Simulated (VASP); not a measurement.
# Ru (P6_3/mmc) in VASP: notebook

Runs on Ru. Level: PBEsol. Tasks: vibrations by perturbation theory.

All numbers are computed with VASP 6.6.1; they aren't measurements. Logs are shortened: lines on timing, memory, paths and dates and some standing lists are left out, and cuts for length are marked.

### 1 The cell of the first run

It takes space group P6_3/mmc (No. 194, hexagonal). Conventional cell: a = 2.664 Å, b = 2.664 Å, c = 4.206 Å, α = 90.00°, β = 90.00°, γ = 120.00°. Within 3.4 Å of Ru (site symmetry -6m2) lie 12 Ru at 2.61 to 2.66 Å.

### 2 Vibrations by perturbation theory, PBEsol (12.93 Å³/atom)

Input file INCAR:

```
PREC = Accurate
ENCUT = 520
EDIFF = 1E-8
ISMEAR = -1
SIGMA = 0.1
LREAL = F
LASPH = T
NELM = 100
ALGO = Normal
ISIF = 2
LWAVE = F
LCHARG = T
GGA = PS
NBANDS = 21
IBRION = 8
NSW = 1
```

Input file KPOINTS:

```
Automatic mesh
0
Gamma
  16 16 10
```

Input file POSCAR:

```
Ru
1.0
    2.6641972977      0.0000000000      0.0000000000
   -1.3320986488      2.3072625405      0.0000000000
    0.0000000000      0.0000000000      4.2055101818
Ru
2
Direct
    0.3333333333      0.6666666667      0.2500000000
    0.6666666667      0.3333333333      0.7500000000
```

Potentials or basis: VASP PAW PBE potentials, release 64 (Ru_pv).

Command:

```console
cat potpaw_PBE.64/Ru_pv/POTCAR > POTCAR
mpirun -np 1 vasp_std > vasp.out
```

OUTCAR:

```text
PREC = Accurate
   ENCUT = 520
   EDIFF = 1E-8
   ISMEAR = -1
   LREAL = F
   LASPH = T
   NELM = 100
   ISIF = 2
   GGA = PS
   IBRION = 8
   NSW = 1

 ion  position               nearest neighbor table
   1  0.333  0.667  0.250-   2 2.61   2 2.61   2 2.61   2 2.61   2 2.61   2 2.61
   2  0.667  0.333  0.750-   1 2.61   1 2.61   1 2.61   1 2.61   1 2.61   1 2.61

  LATTYP: Found a hexagonal cell.
 ALAT       =     2.6641972977
 C/A-ratio  =     1.5785280562

  Lattice vectors:

 A1 = (   2.6641972977,   0.0000000000,   0.0000000000)
 A2 = (  -1.3320986488,   2.3072625405,   0.0000000000)
 A3 = (   0.0000000000,   0.0000000000,   4.2055101818)

Analysis of symmetry for initial positions (statically):
=====================================================================
 Subroutine PRICEL returns:
 Original cell was already a primitive cell.

 Routine SETGRP: Setting up the symmetry group for a
 hexagonal supercell.

 Subroutine GETGRP returns: Found 24 space group operations
 (whereof 12 operations were pure point group operations)
 out of a pool of 24 trial point group operations.

The static configuration has the point symmetry D_3d.
 The point group associated with its full space group is D_6h.

Analysis of symmetry for dynamics (positions and initial velocities):
=====================================================================
 Subroutine PRICEL returns:
 Original cell was already a primitive cell.

 Routine SETGRP: Setting up the symmetry group for a
 hexagonal supercell.

 Subroutine GETGRP returns: Found 24 space group operations
 (whereof 12 operations were pure point group operations)
 out of a pool of 24 trial point group operations.

The dynamic configuration has the point symmetry D_3d.
 The point group associated with its full space group is D_6h.

 Subroutine INISYM returns: Found 24 space group operations
 (whereof 12 operations are pure point group operations),
 and found     1 'primitive' translations

----------------------------------------------------------------------------------------

                                     Primitive cell

  volume of cell :      25.8513

  direct lattice vectors                    reciprocal lattice vectors
     2.664197298  0.000000000  0.000000000     0.375347577  0.216707025  0.000000000
    -1.332098649  2.307262541  0.000000000     0.000000000  0.433414049  0.000000000
     0.000000000  0.000000000  4.205510182     0.000000000  0.000000000  0.237783279

  length of vectors
     2.664197298  2.664197298  4.205510182     0.433414049  0.433414049  0.237783279

  position of ions in fractional coordinates (direct lattice)
     0.333333333  0.666666667  0.250000000
     0.666666667  0.333333333  0.750000000

  ion indices of the primitive-cell ions
   primitive index   ion index
                 1           1
                 2           2

----------------------------------------------------------------------------------------

 KPOINTS: Automatic mesh

Automatic generation of k-mesh.
 Grid dimensions read from file:
 generate k-points for:   16   16   10

 Generating k-lattice:

  Cartesian coordinates                     Fractional coordinates (reciprocal lattice)
     0.023459224  0.013544189  0.000000000     0.062500000 -0.000000000  0.000000000
     0.000000000  0.027088378  0.000000000     0.000000000  0.062500000  0.000000000
     0.000000000  0.000000000  0.023778328     0.000000000  0.000000000  0.100000000

  Length of vectors
     0.027088378  0.027088378  0.023778328

[... 79 lines left out ...]
   LHFCALC =     F    Hartree Fock is set to
   AEXX    =    0.0000 exact exchange contribution
   IVDW    =     0    specifies the selected vdW correction
   LEPSILON=     F    determine dielectric tensor
   LRPA    =     F    only Hartree local field effects (RPA)
 non-spin polarized calculation
  energy-cutoff  :      520.00
  volume of cell :       25.85
 maximum number of plane-waves:       716
 NGX is ok and might be reduce to    20

--------------------------------------- Ionic step        1  -------------------------------------------

 number of electron      27.9999992 magnetization

 Free energy of the ion-electron system (eV)
  ---------------------------------------------------
  ext. energy  EPLUGINS =         0.00000000
  ---------------------------------------------------
  free energy    TOTEN  =       -20.33969809 eV

  energy without entropy =      -20.29030802  energy(sigma->0) =      -20.31500306

 E-fermi :  13.6461     XC(G=0): -14.5871

 val. band max:       13.6379691330   @ k =   0.1250   0.0000   0.4000
 cond. band min:      13.6492254819   @ k =   0.4375   0.1250   0.4000
 fundamental gap:      0.0112563489
 Fermi energy:        13.6461406859

 k-point     1 :       0.0000    0.0000    0.0000
  band No.  band energies     occupation
      1     -30.1868      2.00000
      2     -29.0838      2.00000
      3     -29.0838      2.00000
      4     -28.8822      2.00000
      5     -28.8822      2.00000
      6     -28.8292      2.00000
[... 565 lines left out ...]
     20      24.3020      0.00000
     21      25.1059      0.00000

 [... further k-points ...]

------------------------ aborting loop because EDIFF is reached ----------------------------------------

  FORCE on cell =-STRESS in cart. coord.  units (eV):
  Direction    XX          YY          ZZ          XY          YZ          ZX
  --------------------------------------------------------------------------------------
  -------------------------------------------------------------------------------------
  Total        1.7928783      1.7928783      1.9166464      0.0000000      0.0000000      0.0000000
  in kB      111.1166932    111.1166932    118.7874308      0.0000000      0.0000000      0.0000000
  external PRESSURE =     113.6736057 kB  Pullay stress =       0.0000000 kB

 VOLUME and BASIS-vectors are now :
 -----------------------------------------------------------------------------
  energy-cutoff  :      520.00
  volume of cell :       25.85
      direct lattice vectors                 reciprocal lattice vectors
     2.664197298  0.000000000  0.000000000     0.375347577  0.216707025  0.000000000
    -1.332098649  2.307262541  0.000000000     0.000000000  0.433414049  0.000000000
     0.000000000  0.000000000  4.205510182     0.000000000  0.000000000  0.237783279

 POSITION                                       TOTAL-FORCE (eV/Angst)
 -----------------------------------------------------------------------------------
     -0.00000      1.53818      1.05138        -0.000000      0.000000      0.000000
      1.33210      0.76909      3.15413         0.000000     -0.000000      0.000000
 -----------------------------------------------------------------------------------
    total drift:                               -0.000000      0.000000     -0.000000

  FREE ENERGIE OF THE ION-ELECTRON SYSTEM (eV)
  ---------------------------------------------------
  free  energy   TOTEN  =       -20.3396980915 eV

  energy  without entropy=      -20.2903080233  energy(sigma->0) =      -20.31500306

[... ionic steps 2 to 3 ...]

--------------------------------------- Ionic step        4  -------------------------------------------

------------------------ aborting loop because EDIFF is reached ----------------------------------------

[... ionic steps 5 to 5 ...]

--------------------------------------- Ionic step        6  -------------------------------------------

 Free energy of the ion-electron system (eV)
  ---------------------------------------------------
  ---------------------------------------------------
  free energy    TOTEN  =        -0.74392367 eV

  energy without entropy =       -0.74392367

------------------------ aborting loop because EDIFF is reached ----------------------------------------

 INTERNAL STRAIN TENSOR  FOR ION    1  DIRECTION 3   (eV/Angst):
 -----------------------------------------------------------------------------
    -0.06269 -0.00000 -0.00000
    -0.00000 -0.06269  0.00000
    -0.00000  0.00000  0.13270

 INTERNAL STRAIN TENSOR FOR ION    2 for displacements in x,y,z  (eV/Angst):
          X           Y           Z          XY          YZ          ZX
  --------------------------------------------------------------------------------
  x     0.00000    -0.00000     0.00000     3.73462     0.00000     0.00000
  y     3.73462    -3.73462    -0.00000    -0.00000     0.00000     0.00000
  z    -0.00000     0.00000    -0.00000     0.00000     0.00000     0.00000

 SECOND DERIVATIVES (NOT SYMMETRIZED)
 ------------------------------------
               1X          1Y          1Z          2X          2Y          2Z
  1X    -8.371879   -0.000000    0.000000    8.371879    0.000000    0.000000
  1Y    -0.000000   -8.371879    0.000000    0.000000    8.371879    0.000000
  1Z     0.000000    0.000000  -15.170270    0.000000    0.000000   15.170270
  2X     8.371879    0.000000    0.000000   -8.371879   -0.000000    0.000000
  2Y     0.000000    8.371879    0.000000   -0.000000   -8.371879    0.000000
  2Z     0.000000    0.000000   15.170270    0.000000    0.000000  -15.170270

 Eigenvectors and eigenvalues of the dynamical matrix
 ----------------------------------------------------

   1 f  =    8.565471 THz    53.818441 2PiTHz  285.713356 cm-1    35.423925 meV
             X         Y         Z           dx          dy          dz
     -0.000000  1.538175  1.051378     0.000000    0.000000   -0.707107
      1.332099  0.769088  3.154133     0.000000    0.000000    0.707107
[... 16 lines left out ...]
   5 f  =    0.000000 THz     0.000000 2PiTHz    0.000000 cm-1     0.000000 meV
             X         Y         Z           dx          dy          dz
     -0.000000  1.538175  1.051378     0.000000    0.000000    0.707107
      1.332099  0.769088  3.154133     0.000000    0.000000    0.707107

   6 f/i=    0.000000 THz     0.000000 2PiTHz    0.000001 cm-1     0.000000 meV
             X         Y         Z           dx          dy          dz
     -0.000000  1.538175  1.051378     0.561895   -0.429272    0.000000
      1.332099  0.769088  3.154133     0.561895   -0.429272    0.000000

--------------------------------------------------------------------------------------------------------

 ELASTIC MODULI CONTR FROM IONIC RELAXATION (kBar)
 Direction    XX          YY          ZZ          XY          YZ          ZX
 --------------------------------------------------------------------------------
 XX        -103.2520    103.2520      0.0000     -0.0000      0.0000      0.0000
 YY         103.2520   -103.2520     -0.0000     -0.0000     -0.0000      0.0000
 ZZ           0.0000     -0.0000     -0.0000     -0.0000      0.0000      0.0000
 XY          -0.0000     -0.0000     -0.0000   -103.2520      0.0000      0.0000
 YZ           0.0000     -0.0000      0.0000      0.0000     -0.0000      0.0000
 ZX           0.0000      0.0000      0.0000      0.0000      0.0000      0.0000
 --------------------------------------------------------------------------------
```

Run time: 6.8 min. Hardware: 1 thread of Intel Xeon 6975P-C (Granite Rapids), shared host; peak memory 0.79 GiB.

What came out:

```
Highest phonon frequency at Γ : 286 cm⁻¹
```

Phonon frequencies in cm⁻¹ (negative: imaginary):
```csv
q point,frequencies
"(0.000, 0.000, 0.000)",0 0 0 212 212 286
```

Caveat: the cell stands under pressure or tension, which shifts response properties; the PAW data sets were made with another functional, which shifts forces and pressure a little.

(Continued in part 2 of 2.)
